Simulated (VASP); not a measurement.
# SiNi (Pmmn) in VASP: further runs

The runs below take SiNi through electric field gradients, with PBE.

Everything below comes from runs of VASP 6.6.1. Logs are shortened: lines on timing, memory, paths and dates and some standing lists are left out, and cuts for length are marked.

## Step 1: The cell of the first run

The structure is orthorhombic, space group Pmmn (No. 59). Conventional cell: a = 2.986 Å, b = 3.229 Å, c = 4.634 Å, α = 90.00°, β = 90.00°, γ = 90.00°. Within 3.1 Å of Si (site symmetry mm2) lie 6 Ni at 2.31 to 2.36 Å and 6 Si at 2.64 to 2.99 Å. Ni (site symmetry mm2) has 6 Si at 2.31 to 2.36 Å and 6 Ni at 2.63 to 2.99 Å within 3.1 Å.

## Step 2: Electric field gradients, PBE, collinear spin, ferromagnetic start (11.17 Å³/atom)

The input, INCAR:

```
SYSTEM = SiNi
  PREC = Accurate
  ENCUT = 520
  EDIFF = 1E-8
  ISMEAR = -1
  SIGMA = 0.05
  LREAL = .FALSE.
  LASPH = .TRUE.
  NELM = 150
  ALGO = Normal
  ISIF = 2
  LWAVE = .FALSE.
  LCHARG = .FALSE.
  ISPIN = 2
  MAGMOM = 0 0 1.5 1.5
  LORBIT = 11
  LMAXMIX = 4
  GGA = PE
  LEFG = .TRUE.
  NBANDS = 26
```

The input, KPOINTS:

```
Automatic mesh
0
G
  11 10 7
  0 0 0
```

The input, POSCAR:

```
SiNi
1.0
    2.9857147154      0.0000000000      0.0000000000
    0.0000000000      3.2292580901      0.0000000000
    0.0000000000      0.0000000000      4.6342689737
Si Ni
2 2
Direct
    0.5000000000      0.5000000000      0.8423000000
    0.0000000000      0.0000000000      0.1577000000
    0.5000000000      0.5000000000      0.3442200000
    0.0000000000      0.0000000000      0.6557800000
```

Potentials or basis: VASP PAW PBE potentials, release 64 (Si, Ni).

Started as:

```sh
$ cat potpaw_PBE.64/Si/POTCAR potpaw_PBE.64/Ni/POTCAR > POTCAR
$ mpirun -np 1 vasp_std > vasp.out
```

OUTCAR:

```text
SYSTEM = SiNi
   PREC = Accurate
   ENCUT = 520
   EDIFF = 1E-8
   ISMEAR = -1
   LREAL = .FALSE.
   LASPH = .TRUE.
   NELM = 150
   ISIF = 2
   ISPIN = 2
   LORBIT = 11
   GGA = PE

 ion  position               nearest neighbor table
   1  0.500  0.500  0.842-   3 2.31   3 2.33   4 2.36   4 2.36   4 2.36   4 2.36   2 2.64   2 2.64
                             2 2.64   2 2.64
   2  0.000  0.000  0.158-   4 2.31   4 2.33   3 2.36   3 2.36   3 2.36   3 2.36   1 2.64   1 2.64
                             1 2.64   1 2.64
   3  0.500  0.500  0.344-   1 2.31   1 2.33   2 2.36   2 2.36   2 2.36   2 2.36   4 2.63   4 2.63
                             4 2.63   4 2.63
   4  0.000  0.000  0.656-   2 2.31   2 2.33   1 2.36   1 2.36   1 2.36   1 2.36   3 2.63   3 2.63
                             3 2.63   3 2.63

  LATTYP: Found a simple orthorhombic cell.
 ALAT       =     2.9857147154
 B/A-ratio  =     1.0815695396
 C/A-ratio  =     1.5521472798

  Lattice vectors:

 A1 = (   2.9857147154,   0.0000000000,   0.0000000000)
 A2 = (   0.0000000000,   3.2292580901,   0.0000000000)
 A3 = (   0.0000000000,   0.0000000000,   4.6342689737)

Analysis of symmetry for initial positions (statically):
=====================================================================
 Subroutine PRICEL returns:
 Original cell was already a primitive cell.

 Routine SETGRP: Setting up the symmetry group for a
 simple orthorhombic supercell.

 Subroutine GETGRP returns: Found  8 space group operations
 (whereof  4 operations were pure point group operations)
 out of a pool of  8 trial point group operations.

The static configuration has the point symmetry C_2v.
 The point group associated with its full space group is D_2h.

Analysis of symmetry for dynamics (positions and initial velocities):
=====================================================================
 Subroutine PRICEL returns:
 Original cell was already a primitive cell.

 Routine SETGRP: Setting up the symmetry group for a
 simple orthorhombic supercell.

 Subroutine GETGRP returns: Found  8 space group operations
 (whereof  4 operations were pure point group operations)
 out of a pool of  8 trial point group operations.

[... 1578 lines left out ...]

  FORCE on cell =-STRESS in cart. coord.  units (eV):
  Direction    XX          YY          ZZ          XY          YZ          ZX
  --------------------------------------------------------------------------------------
  -------------------------------------------------------------------------------------
  Total        2.1694367      2.4003565      3.3772695      0.0000000      0.0000000      0.0000000
  in kB       77.7902682     86.0704408    121.0999612      0.0000000      0.0000000      0.0000000
  external PRESSURE =      94.9868901 kB  Pullay stress =       0.0000000 kB

 VOLUME and BASIS-vectors are now :
 -----------------------------------------------------------------------------
  energy-cutoff  :      520.00
  volume of cell :       44.68
      direct lattice vectors                 reciprocal lattice vectors
     2.985714715  0.000000000  0.000000000     0.334928181  0.000000000  0.000000000
     0.000000000  3.229258090  0.000000000     0.000000000  0.309668652  0.000000000
     0.000000000  0.000000000  4.634268974     0.000000000  0.000000000  0.215783763

 POSITION                                       TOTAL-FORCE (eV/Angst)
 -----------------------------------------------------------------------------------
      1.49286      1.61463      3.90344         0.000000      0.000000      0.191763
      0.00000      0.00000      0.73082         0.000000      0.000000     -0.191763
      1.49286      1.61463      1.59521         0.000000      0.000000     -0.024546
      0.00000      0.00000      3.03906         0.000000      0.000000      0.024546
 -----------------------------------------------------------------------------------
    total drift:                                0.000000      0.000000      0.000000

  FREE ENERGIE OF THE ION-ELECTRON SYSTEM (eV)
  ---------------------------------------------------
  free  energy   TOTEN  =       -23.5458204479 eV

  energy  without entropy=      -23.5349802370  energy(sigma->0) =      -23.54040034

 Electric field gradients (V/A^2)
---------------------------------------------------------------------
 ion       V_xx      V_yy      V_zz      V_xy      V_xz      V_yz
---------------------------------------------------------------------
   1      25.888     9.210   -35.099     0.000     0.000     0.000
   2      25.888     9.210   -35.099    -0.000    -0.000     0.000
   3       8.893     9.589   -18.482    -0.000    -0.000    -0.000
   4       8.893     9.589   -18.482    -0.000    -0.000    -0.000
---------------------------------------------------------------------

 Electric field gradients after diagonalization (V/A^2)
 (convention: |V_zz| > |V_xx| > |V_yy|)
----------------------------------------------------------------------
 ion       V_xx      V_yy      V_zz     asymmetry (V_yy - V_xx)/ V_zz
----------------------------------------------------------------------
   1      25.888     9.210   -35.099       0.475
   2      25.888     9.210   -35.099       0.475
   3       9.589     8.893   -18.482       0.038
   4       9.589     8.893   -18.482       0.038
----------------------------------------------------------------------

           NMR quadrupolar parameters

 Cq : quadrupolar parameter    Cq=e*Q*V_zz/h
 eta: asymmetry parameters     (V_yy - V_xx)/ V_zz
 Q  : nuclear electric quadrupole moment in mb (millibarn)
----------------------------------------------------------------------
 ion       Cq(MHz)       eta       Q (mb)
----------------------------------------------------------------------
   1      -0.085       0.475       1.000
   2      -0.085       0.475       1.000
   3      -0.045       0.038       1.000
   4      -0.045       0.038       1.000
----------------------------------------------------------------------

 total charge

# of ion       s       p       d       tot
------------------------------------------
    1        0.748   0.880   0.000   1.628
    2        0.748   0.880   0.000   1.628
    3        0.492   0.643   8.484   9.619
    4        0.492   0.643   8.484   9.619
--------------------------------------------------
tot          2.481   3.046  16.967  22.494

 magnetization (x)

# of ion       s       p       d       tot
------------------------------------------
    1       -0.000  -0.000   0.000  -0.000
    2       -0.000  -0.000   0.000  -0.000
    3       -0.000  -0.000  -0.000  -0.000
    4       -0.000  -0.000  -0.000  -0.000
--------------------------------------------------
tot         -0.000  -0.000  -0.000  -0.000
```

stdout:

```text
POSCAR found type information on POSCAR SiNi
 POSCAR found :  2 types and       4 ions
 scaLAPACK will be used
 LDA part: xc-table for (Slater+PW92), standard interpolation
 POSCAR, INCAR and KPOINTS ok, starting setup
 FFT: planning ... GRIDC
 FFT: planning ... GRID_SOFT
 FFT: planning ... GRID
 WAVECAR not read
 entering main loop
ion   1

ion   2

ion   3

ion   4
```

Wall time 2.5 min (1 thread of Intel Xeon 6975P-C (Granite Rapids), shared host); peak memory 0.34 GiB.

Results:

| Quantity | Value |
| --- | --- |
| Free energy | -23.5458 eV |
| Pressure | 9.5 GPa |
| Largest force | 0.192 eV/Å |
| Band gap on the k mesh | zero (filled and empty bands overlap) |
| Net moment | 0.00 μB per cell |
| Largest electric field gradient by atom | Si -35.1; Ni -18.5 V/Å² |
| Valence electrons inside the program's atomic spheres | Si 1.63; Ni 9.62 |

Forces on the atoms (eV/Å):
```
Si   0.000  0.000  0.192
Si   0.000  0.000 -0.192
Ni   0.000  0.000 -0.025
Ni   0.000  0.000  0.025
```

Electric field gradients, principal values (V/Å²):
| atom | least | middle | greatest (by size) |
| --- | --- | --- | --- |
| 1 Si | 9.210 | 25.888 | -35.099 |
| 2 Si | 9.210 | 25.888 | -35.099 |
| 3 Ni | 8.893 | 9.589 | -18.482 |
| 4 Ni | 8.893 | 9.589 | -18.482 |

Caveat: the cell stands under pressure; the moments typed at the start vanished in this run; without QUAD_EFG the Cq values of the log hold for a quadrupole moment of 1 mb, not for the nuclei.

## Step 3: Electric field gradients, PBE, collinear spin, ferromagnetic start (11.17 Å³/atom)

The input, INCAR:

```
PREC = Accurate ; ENCUT = 520
EDIFF = 1E-8 ; ISMEAR = -1
SIGMA = 0.05 ; LREAL = F
LASPH = T ; NELM = 150
ALGO = Normal ; ISIF = 2
LWAVE = F ; LCHARG = F
ISPIN = 2 ; MAGMOM = 0 0 1.5 1.5
LORBIT = 11 ; LMAXMIX = 4
GGA = PE ; LEFG = T
NBANDS = 26
```

The input, KPOINTS:

```
Automatic mesh
0
Gamma
  11 10 7
```

POSCAR is that of step 2.

Potentials or basis: VASP PAW PBE potentials, release 64 (Si, Ni).

Started as:

```sh
$ cat potpaw_PBE.64/Si/POTCAR potpaw_PBE.64/Ni/POTCAR > POTCAR
$ mpirun -np 1 vasp_std > vasp.out
```

OUTCAR:

```text
PREC = Accurate
   ENCUT = 520
   EDIFF = 1E-8
   ISMEAR = -1
   LREAL = F
   LASPH = T
   NELM = 150
   ISIF = 2
   ISPIN = 2
   LORBIT = 11
   GGA = PE

 ion  position               nearest neighbor table
   1  0.500  0.500  0.842-   3 2.31   3 2.33   4 2.36   4 2.36   4 2.36   4 2.36   2 2.64   2 2.64
                             2 2.64   2 2.64
   2  0.000  0.000  0.158-   4 2.31   4 2.33   3 2.36   3 2.36   3 2.36   3 2.36   1 2.64   1 2.64
                             1 2.64   1 2.64
   3  0.500  0.500  0.344-   1 2.31   1 2.33   2 2.36   2 2.36   2 2.36   2 2.36   4 2.63   4 2.63
                             4 2.63   4 2.63
   4  0.000  0.000  0.656-   2 2.31   2 2.33   1 2.36   1 2.36   1 2.36   1 2.36   3 2.63   3 2.63
                             3 2.63   3 2.63

  LATTYP: Found a simple orthorhombic cell.
 ALAT       =     2.9857147154
[... 1662 lines left out ...]
   1      25.888     9.210   -35.099       0.475
   2      25.888     9.210   -35.099       0.475
   3       9.589     8.893   -18.482       0.038
   4       9.589     8.893   -18.482       0.038
----------------------------------------------------------------------

           NMR quadrupolar parameters

 Cq : quadrupolar parameter    Cq=e*Q*V_zz/h
 eta: asymmetry parameters     (V_yy - V_xx)/ V_zz
 Q  : nuclear electric quadrupole moment in mb (millibarn)
----------------------------------------------------------------------
 ion       Cq(MHz)       eta       Q (mb)
----------------------------------------------------------------------
   1      -0.085       0.475       1.000
   2      -0.085       0.475       1.000
   3      -0.045       0.038       1.000
   4      -0.045       0.038       1.000
----------------------------------------------------------------------

 total charge

# of ion       s       p       d       tot
------------------------------------------
    1        0.748   0.880   0.000   1.628
    2        0.748   0.880   0.000   1.628
    3        0.492   0.643   8.484   9.619
    4        0.492   0.643   8.484   9.619
--------------------------------------------------
tot          2.481   3.046  16.967  22.494

 magnetization (x)

# of ion       s       p       d       tot
------------------------------------------
    1       -0.000  -0.000   0.000  -0.000
    2       -0.000  -0.000   0.000  -0.000
    3       -0.000  -0.000  -0.000  -0.000
    4       -0.000  -0.000  -0.000  -0.000
--------------------------------------------------
tot         -0.000  -0.000  -0.000  -0.000
```

OSZICAR:

```text
N       E                     dE             d eps       ncg     rms          rms(c)
DAV:   1     0.149612611981E+03    0.14961E+03   -0.11634E+04 15040   0.126E+03
DAV:   2    -0.165529261844E+02   -0.16617E+03   -0.15343E+03 15124   0.264E+02
DAV:   3    -0.262467873477E+02   -0.96939E+01   -0.93375E+01 17992   0.714E+01
DAV:   4    -0.264457573706E+02   -0.19897E+00   -0.19841E+00 17618   0.928E+00
DAV:   5    -0.264508681518E+02   -0.51108E-02   -0.51098E-02 18354   0.158E+00    0.226E+01
DAV:   6    -0.315435845241E+02   -0.50927E+01   -0.42285E+01 18070   0.121E+02    0.260E+01
DAV:   7    -0.235688688918E+02    0.79747E+01   -0.17604E+01 18080   0.779E+01    0.366E+00
DAV:   8    -0.235841730754E+02   -0.15304E-01   -0.98309E-01 21904   0.917E+00    0.236E+00
DAV:   9    -0.235469383614E+02    0.37235E-01   -0.11359E-01 20418   0.473E+00    0.606E-01
DAV:  10    -0.235462290794E+02    0.70928E-03   -0.39993E-03 20916   0.612E-01    0.315E-01
DAV:  11    -0.235459660555E+02    0.26302E-03   -0.50972E-04 22108   0.258E-01    0.194E-01
DAV:  12    -0.235458259100E+02    0.14015E-03   -0.28799E-04 21416   0.269E-01    0.472E-02
DAV:  13    -0.235458239357E+02    0.19742E-05   -0.22213E-05 20764   0.480E-02    0.208E-02
DAV:  14    -0.235458216816E+02    0.22541E-05   -0.19191E-06 23478   0.155E-02    0.824E-03
DAV:  15    -0.235458206743E+02    0.10073E-05   -0.71486E-07 23140   0.969E-03    0.235E-03
DAV:  16    -0.235458204665E+02    0.20775E-06   -0.10521E-07 20758   0.282E-03    0.838E-04
DAV:  17    -0.235458204463E+02    0.20186E-07   -0.52706E-09  8728   0.679E-04    0.256E-04
DAV:  18    -0.235458204479E+02   -0.15393E-08   -0.11693E-09  8172   0.269E-04
   1 F= -.23545820E+02 E0= -.23540400E+02  d E =-.108402E-01  mag=    -0.0000
```

stdout:

```text
POSCAR found type information on POSCAR SiNi
 POSCAR found :  2 types and       4 ions
 scaLAPACK will be used
 LDA part: xc-table for (Slater+PW92), standard interpolation
 POSCAR, INCAR and KPOINTS ok, starting setup
 FFT: planning ... GRIDC
 FFT: planning ... GRID_SOFT
 FFT: planning ... GRID
 WAVECAR not read
 entering main loop
ion   1

ion   2

ion   3

ion   4
```

Wall time 2.4 min (1 thread of Intel Xeon 6975P-C (Granite Rapids), shared host); peak memory 0.34 GiB.

Results:

```
Free energy                                           : -23.5458 eV
Pressure                                              : 9.5 GPa
Largest force                                         : 0.192 eV/Å
Band gap on the k mesh                                : zero (filled and empty bands overlap)
Net moment                                            : 0.00 μB per cell
Largest electric field gradient by atom               : Si -35.1; Ni -18.5 V/Å²
Valence electrons inside the program's atomic spheres : Si 1.63; Ni 9.62
```

Forces on the atoms (eV/Å):
```
Si   0.000  0.000  0.192
Si   0.000  0.000 -0.192
Ni   0.000  0.000 -0.025
Ni   0.000  0.000  0.025
```

Electric field gradients, principal values (V/Å²):
```
atom  least  middle  greatest (by size)
1 Si  9.210  25.888             -35.099
2 Si  9.210  25.888             -35.099
3 Ni  8.893   9.589             -18.482
4 Ni  8.893   9.589             -18.482
```

Caveat: the cell stands under pressure; the moments typed at the start vanished in this run; without QUAD_EFG the Cq values of the log hold for a quadrupole moment of 1 mb, not for the nuclei.

(Continued in part 2 of 3.)
